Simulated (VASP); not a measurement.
Runs of VASP 6.6.1 on Lu3AlAs4. The structure is that of space group Pm-3m (No. 221), or close to it. The cells are those of the table. 

```tsv
cell	gap on the mesh (eV)	pressure (GPa)
a = 5.676 Å, 8 atoms	none	(a)
a = 5.621 Å, 8 atoms	none	0.3
a = 5.564 Å, 8 atoms	none	2.9
a = 5.731 Å, 8 atoms	none	-4.0
```

Alike in all rows: task single point; level r2SCAN; potentials or basis VASP PAW PBE potentials, release 64 (Al, As, Lu); no spin polarisation; k mesh 4 × 4 × 4; cutoff (eV) 520; smearing fermi-dirac 0.02 eV.

Task: Estimate the missing entries.

Result: (a) -1.9.

Caveats: semilocal functionals underestimate gaps, and a narrow one can read as zero; the PAW data sets were made with another functional, which shifts forces and pressure a little; spin-orbit coupling is left out, which moves the levels of the heavy elements; the cell stands under tension (at least some runs).

A k mesh can miss the band edges, and the runs leave out spin-orbit coupling on As, Lu.

A gap of «none» marks levels without a gap at the run's occupations.

Time and hardware: 4 timed runs behind this (r2SCAN single point; inputs of 8 atoms) took 11 to 22 min of wall time each, on one MPI rank of AMD EPYC 7R43 (Zen 3). Launch command: `mpirun -np 1 vasp_std > vasp.out`. The hosts were shared, so the times are rough.
